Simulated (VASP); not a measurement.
# Zr2C (R-3m) in VASP: relaxation of cell and atoms with PBE

Aim: the relaxation of cell and atoms of Zr2C with PBE.

Everything below comes from runs of VASP 6.6.1. Logs are shortened: lines on timing, memory, paths and dates and some standing lists are left out, and cuts for length are marked.

### 1 The cell of the first run

It takes space group R-3m (No. 166, trigonal). Conventional cell: a = 3.337 Å, b = 3.337 Å, c = 16.122 Å, α = 90.00°, β = 90.00°, γ = 120.00°. Zr (site symmetry 3m) has 3 C at 2.30 Å within 3.0 Å. Within 3.0 Å of C (site symmetry -3m) lie 6 Zr at 2.30 Å.

### 2 Relaxation of cell and atoms, PBE

INCAR

```
PREC = Accurate
ENCUT = 600
EDIFF = 1E-6
ISMEAR = 0
SIGMA = 0.1
LREAL = False
LASPH = True
NELM = 60
ALGO = Normal
ISIF = 3
LWAVE = False
LCHARG = False
GGA = PE
IBRION = 2
NSW = 80
EDIFFG = -0.01
```

KPOINTS

```
regular mesh
0
Gamma
  15 15 15
```

POSCAR

```
Zr2C
1.0
    1.6687480777      0.9634521519      5.3738581961
   -1.6687480777      0.9634521519      5.3738581961
    0.0000000000     -1.9269043037      5.3738581961
Zr C
2 1
Direct
    0.2445645648      0.2445645648      0.2445645648
    0.7554354352      0.7554354352      0.7554354352
    0.5000000000      0.5000000000      0.5000000000
```

Potentials or basis: VASP PAW PBE potentials, release 64 (Zr_sv, C).

Launch:

```sh
$ cat potpaw_PBE.64/Zr_sv/POTCAR potpaw_PBE.64/C/POTCAR > POTCAR
$ mpirun -np 1 vasp_std > vasp.out
```

OUTCAR:

```text
PREC = Accurate
   ENCUT = 600
   EDIFF = 1E-6
   ISMEAR = 0
   LREAL = False
   LASPH = True
   NELM = 60
   ISIF = 3
   GGA = PE
   IBRION = 2
   NSW = 80
   EDIFFG = -0.01

 ion  position               nearest neighbor table
   1  0.245  0.245  0.245-   3 2.30   3 2.30   3 2.30   2 3.17   2 3.17   2 3.17   2 3.45   2 3.45
                             2 3.45
   2  0.755  0.755  0.755-   3 2.30   3 2.30   3 2.30   1 3.17   1 3.17   1 3.17   1 3.45   1 3.45
                             1 3.45
   3  0.500  0.500  0.500-   1 2.30   2 2.30   1 2.30   1 2.30   2 2.30   2 2.30

  LATTYP: Found a trigonal (rhomboedric) cell.
 ALAT       =     5.7088801098
 COS(alpha) =     0.8291127318

  Lattice vectors:

 A1 = (   1.6687480777,   0.9634521519,   5.3738581961)
 A2 = (  -1.6687480777,   0.9634521519,   5.3738581961)
 A3 = (   0.0000000000,  -1.9269043037,   5.3738581961)

Analysis of symmetry for initial positions (statically):
=====================================================================
 Subroutine PRICEL returns:
 Original cell was already a primitive cell.

 Routine SETGRP: Setting up the symmetry group for a
 trigonal (rhombohedral) supercell.

 Subroutine GETGRP returns: Found 12 space group operations
 (whereof 12 operations were pure point group operations)
 out of a pool of 12 trial point group operations.

The static configuration has the point symmetry D_3d.

Analysis of symmetry for dynamics (positions and initial velocities):
=====================================================================
 Subroutine PRICEL returns:
 Original cell was already a primitive cell.

 Routine SETGRP: Setting up the symmetry group for a
 trigonal (rhombohedral) supercell.

 Subroutine GETGRP returns: Found 12 space group operations
 (whereof 12 operations were pure point group operations)
 out of a pool of 12 trial point group operations.

The dynamic configuration has the point symmetry D_3d.

 Subroutine INISYM returns: Found 12 space group operations
 (whereof 12 operations are pure point group operations),
 and found     1 'primitive' translations

----------------------------------------------------------------------------------------

                                     Primitive cell

  volume of cell :      51.8392

  direct lattice vectors                    reciprocal lattice vectors
     1.668748078  0.963452152  5.373858196     0.299625813  0.172989044  0.062028681
    -1.668748078  0.963452152  5.373858196    -0.299625813  0.172989044  0.062028681
     0.000000000 -1.926904304  5.373858196     0.000000000 -0.345978088  0.062028681

  length of vectors
     5.708880110  5.708880110  5.708880110     0.351494516  0.351494516  0.351494516

  position of ions in fractional coordinates (direct lattice)
     0.244564565  0.244564565  0.244564565
     0.755435435  0.755435435  0.755435435
     0.500000000  0.500000000  0.500000000

  ion indices of the primitive-cell ions
   primitive index   ion index
                 1           1
                 2           2
                 3           3

----------------------------------------------------------------------------------------

 KPOINTS: regular mesh

Automatic generation of k-mesh.
 Grid dimensions read from file:
 generate k-points for:   15   15   15

 Generating k-lattice:

  Cartesian coordinates                     Fractional coordinates (reciprocal lattice)
     0.019975054  0.011532603  0.004135245     0.066666667  0.000000000 -0.000000000
    -0.019975054  0.011532603  0.004135245     0.000000000  0.066666667 -0.000000000
     0.000000000 -0.023065206  0.004135245     0.000000000  0.000000000  0.066666667

  Length of vectors
     0.023432968  0.023432968  0.023432968

  Shift w.r.t. Gamma in fractional coordinates (k-lattice)
     0.000000000  0.000000000  0.000000000

 Subroutine IBZKPT returns following result:
 ===========================================

 Found    344 irreducible k-points:

 Following reciprocal coordinates:
            Coordinates               Weight
  0.000000  0.000000  0.000000      1.000000
  0.066667  0.000000 -0.000000      6.000000
  0.133333  0.000000 -0.000000      6.000000
  0.200000  0.000000  0.000000      6.000000
  0.266667  0.000000 -0.000000      6.000000
  0.333333  0.000000 -0.000000      6.000000
[... 16 lines left out ...]
  0.133333  0.133333 -0.000000      6.000000
  0.200000  0.133333 -0.000000     12.000000
 [... further k-points ...]
   k-points           NKPTS =    344   k-points in BZ     NKDIM =    344   number of bands    NBANDS=     18
   number of dos      NEDOS =    301   number of ions     NIONS =      3
   total plane-waves  NPLWV = 110592
   dimension x,y,z NGX =    48 NGY =   48 NGZ =   48
   dimension x,y,z NGXF=    96 NGYF=   96 NGZF=   96
   ions per type =               2   1
   NGX,Y,Z   is equivalent  to a cutoff of  13.98, 13.98, 13.98 a.u.
   NGXF,Y,Z  is equivalent  to a cutoff of  27.96, 27.96, 27.96 a.u.
 SYSTEM =  unknown system
   PREC   = accura    normal or accurate (medium, high low for compatibility)
   ISTART =      0    job   : 0-new  1-cont  2-samecut
   ICHARG =      2    charge: 1-file 2-atom 10-const
   ISPIN  =      1    spin polarized calculation?
   LNONCOLLINEAR =      F non collinear calculations
   LSORBIT =      F    spin-orbit coupling
   LASPH  =      T    aspherical Exc in radial PAW
   ENCUT  =  600.0 eV  44.10 Ry    6.64 a.u.  11.40 11.40 11.40*2*pi/ulx,y,z
   NELM   =     60;   NELMIN=  2; NELMDL= -5     # of ELM steps
   EDIFF  = 0.1E-05   stopping-criterion for ELM
   LREAL  =      F    real-space projection
   EDIFFG = -.1E-01   stopping-criterion for IOM
   NSW    =     80    number of steps for IOM
   IBRION =      2    ionic relax: 0-MD 1-quasi-New 2-CG
   NFREE  =      1    steps in history (QN), initial steepest desc. (CG)
   ISIF   =      3    stress and relaxation
   ISYM   =      2    0-nonsym 1-usesym 2-fastsym
   POTIM  = 0.5000    time-step for ionic-motion
   TEBEG  =    0.0;   TEEND  =   0.0 temperature during run
   PSTRESS=    0.0 pullay stress
   NELECT =      28.0000    total number of electrons
   NUPDOWN=      -1.0000    fix difference up-down
   EMIN   =  10.00;   EMAX   =-10.00  energy-range for DOS
   EFERMI =   0.00;   METHOD = LEGACY
   ISMEAR =     0;   SIGMA  =   0.10  broadening in eV -4-tet -1-fermi 0-gaus
   EFERMI_NEDOS =   21; number of points for ismear=-14 and -15
   IALGO  =     38    algorithm
   IMIX   =      4    mixing-type and parameters
     AMIX     =   0.40;   BMIX     =  1.00
     AMIX_MAG =   1.60;   BMIX_MAG =  1.00
  volume/ion in A,a.u.               =      17.28       116.61
  Fermi-wavevector in a.u.,A,eV,Ry     =   1.333239  2.519457 24.184717  1.777527
  Thomas-Fermi vector in A             =   2.462113
   LORBIT       =      0    0 simple, 1 ext, 2 COOP (PROOUT), +10 PAW based schemes
   GGA     = PE    functional components
   LHFCALC =     F    Hartree Fock is set to
   AEXX    =    0.0000 exact exchange contribution
   IVDW    =     0    specifies the selected vdW correction
   LEPSILON=     F    determine dielectric tensor
   LRPA    =     F    only Hartree local field effects (RPA)
 conjugate gradient relaxation of ions
 non-spin polarized calculation
 Gauss-broadening in eV      SIGMA  =   0.10
  energy-cutoff  :      600.00
  volume of cell :       51.84
 maximum number of plane-waves:      1752
 NGX is ok and might be reduce to    48
   NGX = 23   NGY = 23   NGZ = 23

--------------------------------------- Ionic step        1  -------------------------------------------

 number of electron      28.0000000 magnetization

 Free energy of the ion-electron system (eV)
  ---------------------------------------------------
  ext. energy  EPLUGINS =         0.00000000
  ---------------------------------------------------
  free energy    TOTEN  =       -28.18853435 eV

  energy without entropy =      -28.18038463  energy(sigma->0) =      -28.18445949

------------------------ aborting loop because EDIFF is reached ----------------------------------------

  FORCE on cell =-STRESS in cart. coord.  units (eV):
  Direction    XX          YY          ZZ          XY          YZ          ZX
  --------------------------------------------------------------------------------------
  -------------------------------------------------------------------------------------
  Total       -0.0280743     -0.0280743      0.0706389      0.0000000      0.0000000      0.0000000
  in kB       -0.8676832     -0.8676832      2.1832121      0.0000000      0.0000000      0.0000000
  external PRESSURE =       0.1492819 kB  Pullay stress =       0.0000000 kB

 VOLUME and BASIS-vectors are now :
 -----------------------------------------------------------------------------
  energy-cutoff  :      600.00
  volume of cell :       51.84
      direct lattice vectors                 reciprocal lattice vectors
     1.668748078  0.963452152  5.373858196     0.299625813  0.172989044  0.062028681
    -1.668748078  0.963452152  5.373858196    -0.299625813  0.172989044  0.062028681
     0.000000000 -1.926904304  5.373858196     0.000000000 -0.345978088  0.062028681
[... 38 lines left out ...]
 POSITION                                       TOTAL-FORCE (eV/Angst)
 -----------------------------------------------------------------------------------
      0.00000      0.00000      3.94611         0.000000     -0.000000     -0.010015
      0.00000      0.00000     12.19378         0.000000      0.000000      0.010015
      0.00000      0.00000      8.06994         0.000000      0.000000      0.000000
 -----------------------------------------------------------------------------------
    total drift:                                0.000000      0.000000     -0.000000

  FREE ENERGIE OF THE ION-ELECTRON SYSTEM (eV)
  ---------------------------------------------------
  free  energy   TOTEN  =       -28.1886375957 eV

  energy  without entropy=      -28.1805056954  energy(sigma->0) =      -28.18457165

--------------------------------------- Ionic step        3  -------------------------------------------

 number of electron      28.0000000 magnetization

 Free energy of the ion-electron system (eV)
  ---------------------------------------------------
  ext. energy  EPLUGINS =         0.00000000
  ---------------------------------------------------
  free energy    TOTEN  =       -28.18864966 eV

  energy without entropy =      -28.18052811  energy(sigma->0) =      -28.18458889

 E-fermi :   8.7854     XC(G=0): -11.3284

 val. band max:        8.7843161824   @ k =  -0.4667   0.3333   0.1333
 cond. band min:       8.7879751062   @ k =  -0.4667   0.4667   0.3333
 fundamental gap:      0.0036589238
 Fermi energy:         8.7854295317

 k-point     1 :       0.0000    0.0000    0.0000
  band No.  band energies     occupation
      1     -39.7871      2.00000
      2     -39.6706      2.00000
      3     -18.3171      2.00000
      4     -17.5515      2.00000
      5     -17.5515      2.00000
      6     -17.4759      2.00000
[... 10 lines left out ...]
     17      11.6066      0.00000
     18      11.6066      0.00000
[... 463 lines left out ...]
 k-point    24 :       0.2000    0.1333   -0.0000
  band No.  band energies     occupation
      1     -39.7605      2.00000
      2     -39.6634      2.00000
      3     -18.2354      2.00000
      4     -17.7122      2.00000
      5     -17.6458      2.00000
      6     -17.5833      2.00000
[... 10 lines left out ...]
     17      10.7361      0.00000
     18      11.3655      0.00000

 [... further k-points ...]

------------------------ aborting loop because EDIFF is reached ----------------------------------------

  FORCE on cell =-STRESS in cart. coord.  units (eV):
  Direction    XX          YY          ZZ          XY          YZ          ZX
  --------------------------------------------------------------------------------------
  -------------------------------------------------------------------------------------
  Total        0.0277156      0.0277156      0.0255077      0.0000000      0.0000000      0.0000000
  in kB        0.8563146      0.8563146      0.7880988      0.0000000      0.0000000      0.0000000
  external PRESSURE =       0.8335760 kB  Pullay stress =       0.0000000 kB

 VOLUME and BASIS-vectors are now :
 -----------------------------------------------------------------------------
  energy-cutoff  :      600.00
  volume of cell :       51.86
      direct lattice vectors                 reciprocal lattice vectors
     1.667679201  0.962835036  5.382518987     0.299817854  0.173099919  0.061928873
    -1.667679201  0.962835036  5.382518987    -0.299817854  0.173099919  0.061928873
     0.000000000 -1.925670072  5.382518987     0.000000000 -0.346199838  0.061928873

 POSITION                                       TOTAL-FORCE (eV/Angst)
 -----------------------------------------------------------------------------------
      0.00000      0.00000      3.94750         0.000000     -0.000000     -0.006262
      0.00000      0.00000     12.20005         0.000000      0.000000      0.006262
      0.00000      0.00000      8.07378         0.000000     -0.000000     -0.000000
 -----------------------------------------------------------------------------------
    total drift:                                0.000000      0.000000     -0.000000

  FREE ENERGIE OF THE ION-ELECTRON SYSTEM (eV)
  ---------------------------------------------------
  free  energy   TOTEN  =       -28.1886496628 eV

  energy  without entropy=      -28.1805281132  energy(sigma->0) =      -28.18458889

 reached required accuracy - stopping structural energy minimisation
```

It took 13 min on 1 thread of Intel Xeon 6975P-C (Granite Rapids), shared host; peak memory 0.61 GiB.

What came out:

| Item | Value |
| --- | --- |
| Free energy | -28.1886 eV |
| Relaxed volume | 17.29 Å³/atom |
| Relaxed cell | a = 5.717 Å, b = 5.717 Å, c = 5.717 Å, α = 33.92°, β = 33.92°, γ = 33.92° |
| Space group after relaxing (to 0.1 Å) | R-3m (No. 166) |
| Energy gained by relaxing | 0.0 meV/atom |
| Ionic steps | 3 |
| Pressure after relaxing | 0.1 GPa |
| Largest force after relaxing | 0.006 eV/Å |
| Band gap on the k mesh | zero (bands 14 and 15 overlap by 1.15 eV) |

Forces on the atoms (eV/Å):
```
Zr   0.000  0.000 -0.006
Zr   0.000  0.000  0.006
C    0.000  0.000  0.000
```

Step by step:
| step | energy change (eV) | largest force (eV/Å) | pressure (GPa) | volume (Å³) |
| --- | --- | --- | --- | --- |
| 1 | 0.0000 | 0.0236 | 0.01 | 51.84 |
| 2 | -0.0001 | 0.0100 | 0.06 | 51.85 |
| 3 | -0.0001 | 0.0063 | 0.08 | 51.86 |

Final structure:
```
Zr C
1.0
     1.66768    0.96284    5.38252
    -1.66768    0.96284    5.38252
     0.00000   -1.92567    5.38252
Zr C
2 1
Direct
  0.24446 0.24446 0.24446
  0.75554 0.75554 0.75554
  0.50000 0.50000 0.50000
```
